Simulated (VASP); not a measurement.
# H14SO6 in VASP: notebook

Runs on H14SO6. Level: PBE+D3(BJ). Tasks: single point.

Everything below comes from runs of VASP 6.6.1. Logs are shortened: lines on timing, memory, paths and dates and some standing lists are left out, and cuts for length are marked.

## (1) The cell of the first run

The cell holds a disordered packing, 21 atoms: a = 6.214 Å, b = 6.214 Å, c = 6.214 Å, α = 90.00°, β = 90.00°, γ = 90.00°.

## (2) Single point, PBE+D3(BJ)

File INCAR:

```
SYSTEM = H14SO6
PREC     = Accurate       ! precision mode
ENCUT    = 520            ! plane-wave cutoff, eV
EDIFF    = 1E-6           ! SCF threshold, eV
ISMEAR   = -1             ! smearing method
SIGMA    = 0.05           ! smearing width, eV
LREAL    = .FALSE.        ! projectors in reciprocal space
LASPH    = .TRUE.         ! aspherical terms in the spheres
NELM     = 120            ! most SCF steps
ALGO     = Normal         ! electronic algorithm
ISIF     = 2              ! what is computed and relaxed
LWAVE    = .FALSE.        ! write WAVECAR
LCHARG   = .TRUE.         ! write CHGCAR
GGA      = PE             ! functional
IVDW     = 12             ! dispersion correction
LELF     = .TRUE.         ! ELF
LVHAR    = .TRUE.       
NBANDS   = 44             ! bands
GGA_COMPAT= .FALSE.
```

File KPOINTS:

```
Automatic mesh
0
G
  1 1 1
  0 0 0
```

File POSCAR:

```
H14SO6
1.0
    6.2144650000      0.0000000000      0.0000000000
    0.0000000000      6.2144650000      0.0000000000
    0.0000000000      0.0000000000      6.2144650000
O H S
6 14 1
Direct
    0.7833819967      0.2769989050      0.1615424658
    0.8832940567      0.7357190040      1.4862421785
    0.2762426050      0.5620113719      0.7309881060
    0.4533777244      0.6215337925      1.1920575625
    0.0762253871      0.2127294948      0.8632279689
    0.1682365256      0.8658830648      0.0421114287
    0.6417125207      0.1878359601      0.1354742524
    0.8433388876      0.1798223982      0.2685991473
    0.8833906056      0.6722380768      1.3519265134
    0.7924415054      0.6503214677      1.5669249083
    0.1403338823      0.5448417523      0.6754724663
    0.3264319616      0.6958282008      0.6662198596
    0.3618815135      0.6157247647      1.3238951382
    0.5814981660      0.5554299525      1.2328333976
    0.1550736870      0.3175494592      0.9584574054
   -0.0528605439      0.1965736391      0.9808084847
    0.2722197325      0.7472405106     -0.0229786474
    0.2051021287      0.9910426722     -0.0425941734
    0.6343104354      1.2806894882      0.7686743750
    0.7073175245      1.0192349623      0.6220326287
    0.5250009454      1.1471140315      0.6285657736
```

Potentials or basis: VASP PAW PBE potentials, release 64 (O, H, S).

Launch:

```
$ cat potpaw_PBE.64/O/POTCAR potpaw_PBE.64/H/POTCAR potpaw_PBE.64/S/POTCAR > POTCAR
$ mpirun -np 1 vasp_gam > vasp.out
```

OUTCAR:

```text
SYSTEM = H14SO6
   PREC = Accurate
   ENCUT = 520
   EDIFF = 1E-6
   ISMEAR = -1
   LREAL = .FALSE.
   LASPH = .TRUE.
   NELM = 120
   ISIF = 2
   GGA = PE
   IVDW = 12
 IVDW          = 12

 ion  position               nearest neighbor table
   1  0.783  0.277  0.162-   8 0.97   7 1.05
   2  0.883  0.736  0.486-  10 0.92   9 0.92
   3  0.276  0.562  0.731-  11 0.92  12 0.98
   4  0.453  0.622  0.192-  14 0.93  13 1.00
   5  0.076  0.213  0.863-  15 1.01  16 1.09
   6  0.168  0.866  0.042-  18 0.97  17 1.06
   7  0.642  0.188  0.135-   1 1.05
   8  0.843  0.180  0.269-   1 0.97
   9  0.883  0.672  0.352-   2 0.92
  10  0.792  0.650  0.567-   2 0.92
  11  0.140  0.545  0.675-   3 0.92
  12  0.326  0.696  0.666-   3 0.98
  13  0.362  0.616  0.324-   4 1.00
  14  0.581  0.555  0.233-   4 0.93
  15  0.155  0.318  0.958-   5 1.01
  16  0.947  0.197  0.981-   5 1.09
  17  0.272  0.747  0.977-   6 1.06
  18  0.205  0.991  0.957-   6 0.97
  19  0.634  0.281  0.769-  21 1.38
  20  0.707  0.019  0.622-  21 1.38
  21  0.525  0.147  0.629-  19 1.38  20 1.38

  LATTYP: Found a simple cubic cell.
 ALAT       =     6.2144650000

  Lattice vectors:

 A1 = (   6.2144650000,   0.0000000000,   0.0000000000)
 A2 = (   0.0000000000,   6.2144650000,   0.0000000000)
 A3 = (   0.0000000000,   0.0000000000,   6.2144650000)

Analysis of symmetry for initial positions (statically):
=====================================================================
 Subroutine PRICEL returns:
 Original cell was already a primitive cell.

 Routine SETGRP: Setting up the symmetry group for a
 simple cubic supercell.

 Subroutine GETGRP returns: Found  1 space group operations
 (whereof  1 operations were pure point group operations)
 out of a pool of 48 trial point group operations.

The static configuration has the point symmetry C_1 .

Analysis of symmetry for dynamics (positions and initial velocities):
=====================================================================
 Subroutine PRICEL returns:
 Original cell was already a primitive cell.

 Routine SETGRP: Setting up the symmetry group for a
 simple cubic supercell.

 Subroutine GETGRP returns: Found  1 space group operations
 (whereof  1 operations were pure point group operations)
 out of a pool of 48 trial point group operations.

The dynamic configuration has the point symmetry C_1 .

 Subroutine INISYM returns: Found  1 space group operations
 (whereof  1 operations are pure point group operations),
 and found     1 'primitive' translations

----------------------------------------------------------------------------------------

                                     Primitive cell

  volume of cell :     240.0000

  direct lattice vectors                    reciprocal lattice vectors
     6.214465000  0.000000000  0.000000000     0.160914898  0.000000000  0.000000000
     0.000000000  6.214465000  0.000000000     0.000000000  0.160914898  0.000000000
     0.000000000  0.000000000  6.214465000     0.000000000  0.000000000  0.160914898

  length of vectors
     6.214465000  6.214465000  6.214465000     0.160914898  0.160914898  0.160914898

  position of ions in fractional coordinates (direct lattice)
     0.783381997  0.276998905  0.161542466
     0.883294057  0.735719004  0.486242178
     0.276242605  0.562011372  0.730988106
     0.453377724  0.621533793  0.192057562
     0.076225387  0.212729495  0.863227969
     0.168236526  0.865883065  0.042111429
     0.641712521  0.187835960  0.135474252
     0.843338888  0.179822398  0.268599147
     0.883390606  0.672238077  0.351926513
     0.792441505  0.650321468  0.566924908
     0.140333882  0.544841752  0.675472466
     0.326431962  0.695828201  0.666219860
     0.361881514  0.615724765  0.323895138
     0.581498166  0.555429952  0.232833398
     0.155073687  0.317549459  0.958457405
     0.947139456  0.196573639  0.980808485
     0.272219732  0.747240511  0.977021353
     0.205102129  0.991042672  0.957405827
     0.634310435  0.280689488  0.768674375
     0.707317524  0.019234962  0.622032629
     0.525000945  0.147114032  0.628565774

  ion indices of the primitive-cell ions
   primitive index   ion index
                 1           1
                 2           2
                 3           3
                 4           4
                 5           5
                 6           6
                 7           7
                 8           8
                 9           9
                10          10
                11          11
                12          12
                13          13
                14          14
                15          15
                16          16
                17          17
                18          18
                19          19
                20          20
                21          21

----------------------------------------------------------------------------------------

 KPOINTS: Automatic mesh

Automatic generation of k-mesh.
 Grid dimensions read from file:
 generate k-points for:    1    1    1

 Generating k-lattice:

  Cartesian coordinates                     Fractional coordinates (reciprocal lattice)
     0.160914898  0.000000000  0.000000000     1.000000000  0.000000000  0.000000000
     0.000000000  0.160914898  0.000000000     0.000000000  1.000000000  0.000000000
     0.000000000  0.000000000  0.160914898     0.000000000  0.000000000  1.000000000

  Length of vectors
     0.160914898  0.160914898  0.160914898

  Shift w.r.t. Gamma in fractional coordinates (k-lattice)
     0.000000000  0.000000000  0.000000000

 Subroutine IBZKPT returns following result:
 ===========================================

 Found      1 irreducible k-points:

 Following reciprocal coordinates:
            Coordinates               Weight
  0.000000  0.000000  0.000000      1.000000
   k-points           NKPTS =      1   k-points in BZ     NKDIM =      1   number of bands    NBANDS=     44
   number of dos      NEDOS =    301   number of ions     NIONS =     21
   total plane-waves  NPLWV = 110592
   dimension x,y,z NGX =    48 NGY =   48 NGZ =   48
   dimension x,y,z NGXF=    96 NGYF=   96 NGZF=   96
   ions per type =               6  14   1
   NGX,Y,Z   is equivalent  to a cutoff of  12.84, 12.84, 12.84 a.u.
   NGXF,Y,Z  is equivalent  to a cutoff of  25.68, 25.68, 25.68 a.u.
 SYSTEM =  H14SO6
   PREC   = accura    normal or accurate (medium, high low for compatibility)
   ISTART =      0    job   : 0-new  1-cont  2-samecut
   ICHARG =      2    charge: 1-file 2-atom 10-const
   ISPIN  =      1    spin polarized calculation?
   LNONCOLLINEAR =      F non collinear calculations
   LSORBIT =      F    spin-orbit coupling
   LASPH  =      T    aspherical Exc in radial PAW
   ENCUT  =  520.0 eV  38.22 Ry    6.18 a.u.  11.55 11.55 11.55*2*pi/ulx,y,z
   NELM   =    120;   NELMIN=  2; NELMDL= -5     # of ELM steps
   EDIFF  = 0.1E-05   stopping-criterion for ELM
   LREAL  =      F    real-space projection
   EDIFFG = 0.1E-04   stopping-criterion for IOM
   NSW    =      0    number of steps for IOM
   IBRION =     -1    ionic relax: 0-MD 1-quasi-New 2-CG
   NFREE  =      0    steps in history (QN), initial steepest desc. (CG)
   ISIF   =      2    stress and relaxation
   ISYM   =      2    0-nonsym 1-usesym 2-fastsym
   POTIM  = 0.5000    time-step for ionic-motion
   TEBEG  =    0.0;   TEEND  =   0.0 temperature during run
   PSTRESS=    0.0 pullay stress
   NELECT =      56.0000    total number of electrons
   NUPDOWN=      -1.0000    fix difference up-down
   EMIN   =  10.00;   EMAX   =-10.00  energy-range for DOS
   EFERMI =   0.00;   METHOD = LEGACY
   ISMEAR =    -1;   SIGMA  =   0.05  broadening in eV -4-tet -1-fermi 0-gaus
   EFERMI_NEDOS =   21; number of points for ismear=-14 and -15
   IALGO  =     38    algorithm
   IMIX   =      4    mixing-type and parameters
     AMIX     =   0.40;   BMIX     =  1.00
     AMIX_MAG =   1.60;   BMIX_MAG =  1.00
  volume/ion in A,a.u.               =      11.43        77.12
  Fermi-wavevector in a.u.,A,eV,Ry     =   1.007861  1.904580 13.820564  1.015783
  Thomas-Fermi vector in A             =   2.140692
   LORBIT       =      0    0 simple, 1 ext, 2 COOP (PROOUT), +10 PAW based schemes
   GGA     = PE    functional components
   LHFCALC =     F    Hartree Fock is set to
   AEXX    =    0.0000 exact exchange contribution
   IVDW    =    12    specifies the selected vdW correction
   LEPSILON=     F    determine dielectric tensor
   LRPA    =     F    only Hartree local field effects (RPA)
 non-spin polarized calculation
  energy-cutoff  :      520.00
  volume of cell :      240.00
 maximum number of plane-waves:      3226
 NGX is ok and might be reduce to    48
   NGX = 23   NGY = 23   NGZ = 23

 number of electron      55.9999992 magnetization

 Free energy of the ion-electron system (eV)
  ---------------------------------------------------
  ext. energy  EPLUGINS =         0.00000000
  ---------------------------------------------------
  free energy    TOTEN  =       -96.18518011 eV

  energy without entropy =      -96.18518011  energy(sigma->0) =      -96.18518011

 E-fermi :  -0.9301     XC(G=0):  -6.6542

 val. band max:       -2.1815933321   @ k =   0.0000   0.0000   0.0000
 cond. band min:       0.7153022606   @ k =   0.0000   0.0000   0.0000
 fundamental gap:      2.8968955928
 Fermi energy:        -0.9300718665

 k-point     1 :       0.0000    0.0000    0.0000
  band No.  band energies     occupation
      1     -23.1738      2.00000
      2     -23.0944      2.00000
      3     -22.5121      2.00000
      4     -22.0772      2.00000
      5     -20.9266      2.00000
      6     -19.8301      2.00000
      7     -14.8752      2.00000
      8     -10.7520      2.00000
      9     -10.2752      2.00000
     10     -10.1995      2.00000
     11      -9.8103      2.00000
     12      -8.5338      2.00000
     13      -8.2862      2.00000
     14      -7.6514      2.00000
     15      -7.2109      2.00000
     16      -6.6451      2.00000
     17      -6.4197      2.00000
     18      -6.2545      2.00000
     19      -5.9479      2.00000
     20      -5.6465      2.00000
     21      -4.9364      2.00000
     22      -4.7665      2.00000
     23      -4.5154      2.00000
     24      -3.9827      2.00000
     25      -3.8507      2.00000
     26      -3.1919      2.00000
     27      -2.7708      2.00000
     28      -2.1816      2.00000
     29       0.7153      0.00000
     30       2.8788      0.00000
     31       2.9565      0.00000
     32       4.2577      0.00000
     33       4.4964      0.00000
     34       4.8206      0.00000
     35       5.2336      0.00000
     36       5.5716      0.00000
     37       5.8978      0.00000
     38       6.2489      0.00000
     39       6.5331      0.00000
     40       6.6484      0.00000
 [bands above 40 left out]

------------------------ aborting loop because EDIFF is reached ----------------------------------------

 Edisp (eV)   -0.77847

 E8    (eV) :    -0.1747

  FORCE on cell =-STRESS in cart. coord.  units (eV):
  Direction    XX          YY          ZZ          XY          YZ          ZX
  --------------------------------------------------------------------------------------
  -------------------------------------------------------------------------------------
  Total       2.02053     1.68116     2.93908    -1.72137    -2.99182     2.01054
  in kB      13.48855    11.22296    19.62052   -11.49145   -19.97263    13.42185
  external pressure =       14.78 kB  Pullay stress =        0.00 kB

 VOLUME and BASIS-vectors are now :
 -----------------------------------------------------------------------------
  energy-cutoff  :      520.00
  volume of cell :      240.00
      direct lattice vectors                 reciprocal lattice vectors
     6.214465000  0.000000000  0.000000000     0.160914898  0.000000000  0.000000000
     0.000000000  6.214465000  0.000000000     0.000000000  0.160914898  0.000000000
     0.000000000  0.000000000  6.214465000     0.000000000  0.000000000  0.160914898

 POSITION                                       TOTAL-FORCE (eV/Angst)
 -----------------------------------------------------------------------------------
      4.86830      1.72140      1.00390        -2.531815     -1.871353     -0.206586
      5.48920      4.57210      3.02173         1.729824      2.521920      1.087377
      1.71670      3.49260      4.54270         3.505790      0.552900      0.534633
      2.81750      3.86250      1.19354        -2.088751      0.600326      0.746249
      0.47370      1.32200      5.36450        -1.606564      1.375982      2.795203
      1.04550      5.38100      0.26170         1.620326     -2.785925     -0.414737
      3.98790      1.16730      0.84190         1.811217      1.638393      0.179185
      5.24090      1.11750      1.66920         0.437177      0.061470      0.599905
      5.48980      4.17760      2.18704         0.259486     -0.967113     -2.913583
      4.92460      4.04140      3.52314        -1.834606     -1.631301      1.795034
      0.87210      3.38590      4.19770        -3.123997     -0.437649     -1.109935
      2.02860      4.32420      4.14020        -0.051212      0.175414      0.142068
      2.24890      3.82640      2.01284         0.586494      0.142542     -1.078629
      3.61370      3.45170      1.44694         2.018582     -1.390485      0.550043
      0.96370      1.97340      5.95630        -0.098054     -0.482204     -1.325454
      5.88597      1.22160      6.09520         1.653854      0.146267     -2.253600
      1.69170      4.64370      6.07166        -2.008636      1.848990      1.474037
      1.27460      6.15880      5.94977        -0.403377      0.644634     -0.455843
      3.94190      1.74434      4.77690        -0.550744     -0.352726     -0.525832
      4.39560      0.11953      3.86560        -0.591738      0.283838     -0.171303
      3.26260      0.91423      3.90620         1.266745     -0.073920      0.551768
 -----------------------------------------------------------------------------------
    total drift:                               -0.000271      0.001902      0.000233

  FREE ENERGIE OF THE ION-ELECTRON SYSTEM (eV)
  ---------------------------------------------------
  free  energy   TOTEN  =       -96.9636521764 eV

  energy  without entropy=      -96.9636521763  energy(sigma->0) =      -96.96365218
```

It took 50 s on 1 thread of Intel Xeon 8481C, shared host; peak memory 0.31 GiB.

What came out:

| Quantity | Value |
| --- | --- |
| Free energy | -96.9637 eV |
| Pressure | 1.5 GPa |
| Largest force | 3.589 eV/Å |
| Dispersion energy per atom | -0.037 eV |

Forces on the atoms (eV/Å):
```
O   -2.532 -1.871 -0.207
O    1.730  2.522  1.087
O    3.506  0.553  0.535
O   -2.089  0.600  0.746
O   -1.607  1.376  2.795
O    1.620 -2.786 -0.415
H    1.811  1.638  0.179
H    0.437  0.061  0.600
H    0.259 -0.967 -2.914
H   -1.835 -1.631  1.795
H   -3.124 -0.438 -1.110
H   -0.051  0.175  0.142
H    0.586  0.143 -1.079
H    2.019 -1.390  0.550
H   -0.098 -0.482 -1.325
H    1.654  0.146 -2.254
H   -2.009  1.849  1.474
H   -0.403  0.645 -0.456
H   -0.551 -0.353 -0.526
H   -0.592  0.284 -0.171
S    1.267 -0.074  0.552
```

Caveat: the k points lie up to 1.01 Å⁻¹ apart, too coarse for converged energies, forces and pressures; the atoms stand as in a frame of molecular dynamics.

[end of part 1 of 2]
